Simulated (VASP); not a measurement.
# Li2B3 (C2/m) in VASP: single point with PBE

Aim: the single point of Li2B3 with PBE.

All numbers are computed with VASP 6.6.1; they aren't measurements. Logs are shortened: lines on timing, memory, paths and dates and some standing lists are left out, and cuts for length are marked.

### 1 The cell of the first run

The structure is monoclinic, space group C2/m (No. 12). The conventional cell has a = 11.439 Å, b = 2.918 Å, c = 6.484 Å, α = 90.00°, β = 95.46°, γ = 90.00°. Within 3.2 Å of Li (site symmetry m) lie 7 B at 2.29 to 3.20 Å and 7 Li at 2.92 to 3.16 Å. Li (site symmetry m) has 8 B at 2.30 to 2.65 Å and 6 Li at 2.92 to 3.19 Å within 3.2 Å. Within 2.2 Å of B (site symmetry m) lie 4 B at 1.68 to 1.73 Å. B (site symmetry m) has 5 B at 1.68 to 1.86 Å within 2.2 Å. B (site symmetry m) has 6 B at 1.68 to 2.04 Å within 2.2 Å.

The cell was generated, and may not be a known phase.

### 2 Single point, PBE

The input, INCAR:

```
  PREC = Accurate
  ENCUT = 520
  EDIFF = 1E-6
  ISMEAR = 0
  SIGMA = 0.1
  LREAL = False
  LASPH = True
  NELM = 100
  ALGO = Normal
  ISIF = 2
  LWAVE = False
  LCHARG = False
  GGA = PE
  NBANDS = 26
```

The input, KPOINTS:

```
Automatic mesh
0
Gamma
  12 12 6
```

The input, POSCAR:

```
Li2B3
1.0
    5.7194830272     -1.4587623753     -0.0348544830
    5.7194830272      1.4587623753     -0.0348544830
   -0.5777128515      0.0000000000      6.4582877741
Li B
4 6
Direct
    0.3221142048      0.3221142048      0.8371202789
    0.6778857952      0.6778857952      0.1628797211
    0.9525645013      0.9525645013      0.2609539853
    0.0474354987      0.0474354987      0.7390460147
    0.4305543778      0.4305543778      0.5360819608
    0.5694456222      0.5694456222      0.4639180392
    0.8550614055      0.8550614055      0.5756905253
    0.1449385945      0.1449385945      0.4243094747
    0.2921288328      0.2921288328      0.4250410626
    0.7078711672      0.7078711672      0.5749589374
```

Potentials or basis: VASP PAW PBE potentials, release 64 (Li_sv, B).

Launch:

```console
cat potpaw_PBE.64/Li_sv/POTCAR potpaw_PBE.64/B/POTCAR > POTCAR
mpirun -np 1 vasp_std > vasp.out
```

OUTCAR:

```text
PREC = Accurate
   ENCUT = 520
   EDIFF = 1E-6
   ISMEAR = 0
   LREAL = False
   LASPH = True
   NELM = 100
   ISIF = 2
   GGA = PE

 ion  position               nearest neighbor table
   1  0.322  0.322  0.837-   7 2.29   7 2.29
   2  0.678  0.678  0.163-   8 2.29   8 2.29
   3  0.953  0.953  0.261-   6 2.30   6 2.30   5 2.34   5 2.34   8 2.35
   4  0.047  0.047  0.739-   5 2.30   5 2.30   6 2.34   6 2.34   7 2.35
   5  0.431  0.431  0.536-   9 1.68   6 1.70   7 1.73   7 1.73   4 2.30   4 2.30   3 2.34   3 2.34

   6  0.569  0.569  0.464-  10 1.68   5 1.70   8 1.73   8 1.73   3 2.30   3 2.30   4 2.34   4 2.34

   7  0.855  0.855  0.576-  10 1.68   5 1.73   5 1.73   9 1.86   9 1.86   1 2.29   1 2.29   4 2.35

   8  0.145  0.145  0.424-   9 1.68   6 1.73   6 1.73  10 1.86  10 1.86   2 2.29   2 2.29   3 2.35

   9  0.292  0.292  0.425-   5 1.68   8 1.68   7 1.86   7 1.86  10 2.04  10 2.04
  10  0.708  0.708  0.575-   6 1.68   7 1.68   8 1.86   8 1.86   9 2.04   9 2.04

  LATTYP: Found a base centered monoclinic cell.
 ALAT       =    11.4391784554
 B/A-ratio  =     0.2550467030
 C/A-ratio  =     0.5668305091
 COS(beta)  =    -0.0951651722

  Lattice vectors:

 A1 = (   5.7194830272,  -1.4587623753,  -0.0348544830)
 A2 = (   5.7194830272,   1.4587623753,  -0.0348544830)
 A3 = (  -0.5777128515,   0.0000000000,   6.4582877741)

Analysis of symmetry for initial positions (statically):
=====================================================================
 Subroutine PRICEL returns:
 Original cell was already a primitive cell.

 Routine SETGRP: Setting up the symmetry group for a
 base centered monoclinic supercell.

 Subroutine GETGRP returns: Found  4 space group operations
 (whereof  4 operations were pure point group operations)
 out of a pool of  4 trial point group operations.

The static configuration has the point symmetry C_2h.

Analysis of symmetry for dynamics (positions and initial velocities):
=====================================================================
 Subroutine PRICEL returns:
 Original cell was already a primitive cell.

 Routine SETGRP: Setting up the symmetry group for a
 base centered monoclinic supercell.

 Subroutine GETGRP returns: Found  4 space group operations
 (whereof  4 operations were pure point group operations)
 out of a pool of  4 trial point group operations.

The dynamic configuration has the point symmetry C_2h.

 Subroutine INISYM returns: Found  4 space group operations
 (whereof  4 operations are pure point group operations),
 and found     1 'primitive' translations

----------------------------------------------------------------------------------------

                                     Primitive cell

  volume of cell :     107.7090

  direct lattice vectors                    reciprocal lattice vectors
     5.719483027 -1.458762375 -0.034854483     0.087468170 -0.342756304  0.007824285
     5.719483027  1.458762375 -0.034854483     0.087468170  0.342756304  0.007824285
    -0.577712851  0.000000000  6.458287774     0.000944107  0.000000000  0.154924255

  length of vectors
     5.902684864  5.902684864  6.484075347     0.353827336  0.353827336  0.154927132

  position of ions in fractional coordinates (direct lattice)
     0.322114205  0.322114205  0.837120279
     0.677885795  0.677885795  0.162879721
     0.952564501  0.952564501  0.260953985
     0.047435499  0.047435499  0.739046015
     0.430554378  0.430554378  0.536081961
     0.569445622  0.569445622  0.463918039
     0.855061406  0.855061406  0.575690525
     0.144938594  0.144938594  0.424309475
     0.292128833  0.292128833  0.425041063
     0.707871167  0.707871167  0.574958937

  ion indices of the primitive-cell ions
   primitive index   ion index
                 1           1
                 2           2
                 3           3
                 4           4
                 5           5
                 6           6
                 7           7
                 8           8
                 9           9
                10          10

----------------------------------------------------------------------------------------

 KPOINTS: Automatic mesh

Automatic generation of k-mesh.
 Grid dimensions read from file:
 generate k-points for:   12   12    6

 Generating k-lattice:

  Cartesian coordinates                     Fractional coordinates (reciprocal lattice)
     0.007289014 -0.028563025  0.000652024     0.083333333  0.000000000  0.000000000
     0.007289014  0.028563025  0.000652024     0.000000000  0.083333333  0.000000000
     0.000157351  0.000000000  0.025820709    -0.000000000 -0.000000000  0.166666667

  Length of vectors
     0.029485611  0.029485611  0.025821189

  Shift w.r.t. Gamma in fractional coordinates (k-lattice)
     0.000000000  0.000000000  0.000000000

 Subroutine IBZKPT returns following result:
 ===========================================

 Found    242 irreducible k-points:

 Following reciprocal coordinates:
            Coordinates               Weight
  0.000000  0.000000  0.000000      1.000000
  0.083333  0.000000  0.000000      4.000000
  0.166667 -0.000000  0.000000      4.000000
  0.250000 -0.000000  0.000000      4.000000
  0.333333  0.000000  0.000000      4.000000
  0.416667 -0.000000  0.000000      4.000000
[... 16 lines left out ...]
  0.500000  0.166667  0.000000      4.000000
 -0.416667  0.166667 -0.000000      4.000000
 [... further k-points ...]
   k-points           NKPTS =    242   k-points in BZ     NKDIM =    242   number of bands    NBANDS=     26
   number of dos      NEDOS =    301   number of ions     NIONS =     10
   total plane-waves  NPLWV = 110592
   dimension x,y,z NGX =    48 NGY =   48 NGZ =   48
   dimension x,y,z NGXF=    96 NGYF=   96 NGZF=   96
   ions per type =               4   6
   NGX,Y,Z   is equivalent  to a cutoff of  13.52, 13.52, 12.31 a.u.
   NGXF,Y,Z  is equivalent  to a cutoff of  27.04, 27.04, 24.61 a.u.
 SYSTEM =  unknown system
   PREC   = accura    normal or accurate (medium, high low for compatibility)
   ISTART =      0    job   : 0-new  1-cont  2-samecut
   ICHARG =      2    charge: 1-file 2-atom 10-const
   ISPIN  =      1    spin polarized calculation?
   LNONCOLLINEAR =      F non collinear calculations
   LSORBIT =      F    spin-orbit coupling
   LASPH  =      T    aspherical Exc in radial PAW
   ENCUT  =  520.0 eV  38.22 Ry    6.18 a.u.  10.98 10.98 12.06*2*pi/ulx,y,z
   NELM   =    100;   NELMIN=  2; NELMDL= -5     # of ELM steps
   EDIFF  = 0.1E-05   stopping-criterion for ELM
   LREAL  =      F    real-space projection
   EDIFFG = 0.1E-04   stopping-criterion for IOM
   NSW    =      0    number of steps for IOM
   IBRION =     -1    ionic relax: 0-MD 1-quasi-New 2-CG
   NFREE  =      0    steps in history (QN), initial steepest desc. (CG)
   ISIF   =      2    stress and relaxation
   ISYM   =      2    0-nonsym 1-usesym 2-fastsym
   POTIM  = 0.5000    time-step for ionic-motion
   TEBEG  =    0.0;   TEEND  =   0.0 temperature during run
   PSTRESS=    0.0 pullay stress
   NELECT =      30.0000    total number of electrons
   NUPDOWN=      -1.0000    fix difference up-down
   EMIN   =  10.00;   EMAX   =-10.00  energy-range for DOS
   EFERMI =   0.00;   METHOD = LEGACY
   ISMEAR =     0;   SIGMA  =   0.10  broadening in eV -4-tet -1-fermi 0-gaus
   EFERMI_NEDOS =   21; number of points for ismear=-14 and -15
   IALGO  =     38    algorithm
   IMIX   =      4    mixing-type and parameters
     AMIX     =   0.40;   BMIX     =  1.00
     AMIX_MAG =   1.60;   BMIX_MAG =  1.00
  volume/ion in A,a.u.               =      10.77        72.69
  Fermi-wavevector in a.u.,A,eV,Ry     =   1.069132  2.020366 15.552044  1.143043
  Thomas-Fermi vector in A             =   2.204802
   LORBIT       =      0    0 simple, 1 ext, 2 COOP (PROOUT), +10 PAW based schemes
   GGA     = PE    functional components
   LHFCALC =     F    Hartree Fock is set to
   AEXX    =    0.0000 exact exchange contribution
   IVDW    =     0    specifies the selected vdW correction
   LEPSILON=     F    determine dielectric tensor
   LRPA    =     F    only Hartree local field effects (RPA)
 non-spin polarized calculation
 Gauss-broadening in eV      SIGMA  =   0.10
  energy-cutoff  :      520.00
  volume of cell :      107.71
 maximum number of plane-waves:      2934
 NGX is ok and might be reduce to    48

 number of electron      29.9999995 magnetization

 Free energy of the ion-electron system (eV)
  ---------------------------------------------------
  ext. energy  EPLUGINS =         0.00000000
  ---------------------------------------------------
  free energy    TOTEN  =       -48.68281424 eV

  energy without entropy =      -48.67502480  energy(sigma->0) =      -48.67891952

 E-fermi :   3.5967     XC(G=0):  -9.1322

 val. band max:        3.5952667302   @ k =   0.1667   0.0833   0.1667
 cond. band min:       3.5987100719   @ k =   0.3333   0.0833   0.1667
 fundamental gap:      0.0034433418
 Fermi energy:         3.5966501673

 k-point     1 :       0.0000    0.0000    0.0000
  band No.  band energies     occupation
      1     -42.9843      2.00000
      2     -42.9801      2.00000
      3     -42.7452      2.00000
      4     -42.7421      2.00000
      5     -11.4570      2.00000
      6      -8.3460      2.00000
[... 18 lines left out ...]
     25      10.1267      0.00000
     26      11.0830      0.00000

 k-point     2 :       0.0833    0.0000    0.0000
  band No.  band energies     occupation
      1     -42.9835      2.00000
      2     -42.9794      2.00000
      3     -42.7445      2.00000
      4     -42.7413      2.00000
      5     -11.3634      2.00000
      6      -8.2907      2.00000
[... 18 lines left out ...]
     25      10.4072      0.00000
[... 608 lines left out ...]
     25      10.9100      0.00000
     26      11.2940      0.00000

 k-point    24 :      -0.4167    0.1667   -0.0000
  band No.  band energies     occupation
      1     -42.9723      2.00000
      2     -42.9713      2.00000
      3     -42.7346      2.00000
      4     -42.7316      2.00000
      5      -9.0264      2.00000
      6      -7.4945      2.00000
[... 18 lines left out ...]
     25      10.6249      0.00000
     26      10.9958      0.00000

 [... further k-points ...]
[... 5 lines left out ...]
  --------------------------------------------------------------------------------------
  -------------------------------------------------------------------------------------
  Total       -0.0275088      0.0038309     -0.0670613      0.0000000      0.0000000      0.0083105
  in kB       -0.4091952      0.0569847     -0.9975409      0.0000000      0.0000000      0.1236190
  external PRESSURE =      -0.4499171 kB  Pullay stress =       0.0000000 kB

 VOLUME and BASIS-vectors are now :
 -----------------------------------------------------------------------------
  energy-cutoff  :      520.00
  volume of cell :      107.71
      direct lattice vectors                 reciprocal lattice vectors
     5.719483027 -1.458762375 -0.034854483     0.087468170 -0.342756304  0.007824285
     5.719483027  1.458762375 -0.034854483     0.087468170  0.342756304  0.007824285
    -0.577712851  0.000000000  6.458287774     0.000944107  0.000000000  0.154924255

 POSITION                                       TOTAL-FORCE (eV/Angst)
 -----------------------------------------------------------------------------------
      3.20104      0.00000      5.38391        -0.000203      0.000000     -0.001214
      7.66021      0.00000      1.00467         0.000203      0.000000      0.001214
     10.74560      0.00000      1.61891        -0.003526      0.000000      0.001289
      0.11566      0.00000      4.76967         0.003526      0.000000     -0.001289
      4.61540      0.00000      3.43216         0.002783      0.000000     -0.001822
      6.24586      0.00000      2.95642        -0.002783      0.000000      0.001822
      9.44843      0.00000      3.65837         0.000559      0.000000      0.001623
      1.41282      0.00000      2.73021        -0.000559      0.000000     -0.001623
      3.09610      0.00000      2.72467        -0.003023      0.000000     -0.003196
      7.76515      0.00000      3.66391         0.003023      0.000000      0.003196
 -----------------------------------------------------------------------------------
    total drift:                                0.000000      0.000000      0.000000

  FREE ENERGIE OF THE ION-ELECTRON SYSTEM (eV)
  ---------------------------------------------------
  free  energy   TOTEN  =       -48.6828142427 eV

  energy  without entropy=      -48.6750248003  energy(sigma->0) =      -48.67891952
```

Run time: 8.1 min. Hardware: 1 thread of Intel Xeon 6975P-C (Granite Rapids), shared host; peak memory 0.65 GiB.

Results:

| Item | Value |
| --- | --- |
| Free energy | -48.6828 eV |
| Largest force | 0.004 eV/Å |
| Band gap on the k mesh | zero (bands 15 and 16 overlap by 1.06 eV) |

Forces in eV/Å, atoms in the order of the input:
```
Li   0.000  0.000 -0.001
Li   0.000  0.000  0.001
Li  -0.004  0.000  0.001
Li   0.004  0.000 -0.001
B    0.003  0.000 -0.002
B   -0.003  0.000  0.002
B    0.001  0.000  0.002
B   -0.001  0.000 -0.002
B   -0.003  0.000 -0.003
B    0.003  0.000  0.003
```

Levels at points of the mesh, in eV from the Fermi level:
| k point | band 12 | band 13 | band 14 | band 15 | band 16 | band 17 | band 18 | band 19 |
| --- | --- | --- | --- | --- | --- | --- | --- | --- |
| (0.00, 0.00, 0.00) | -3.48 | -3.00 | -2.63 | 0.41 | 0.53 | 1.66 | 2.58 | 3.37 |
| (0.50, 0.00, 0.00) | -4.28 | -3.41 | -2.61 | -0.81 | 1.30 | 1.40 | 1.74 | 2.29 |
| (0.50, 0.50, 0.00) | -2.71 | -2.33 | -1.62 | -0.59 | 1.63 | 2.21 | 2.61 | 2.69 |
| (0.00, 0.00, 0.50) | -3.42 | -2.63 | -1.54 | -1.42 | 0.66 | 2.30 | 2.49 | 3.07 |
| (0.50, 0.00, 0.50) | -4.29 | -3.48 | -2.73 | -0.87 | 1.83 | 2.33 | 2.61 | 2.70 |
| (0.50, 0.50, 0.50) | -1.68 | -1.62 | -1.50 | -0.62 | -0.48 | 1.69 | 2.22 | 2.48 |

Caveat: the cutoff is under 1.25 times the usual one of these potentials, so pressure, stress and relaxed cells hold a basis-set (Pulay) error.
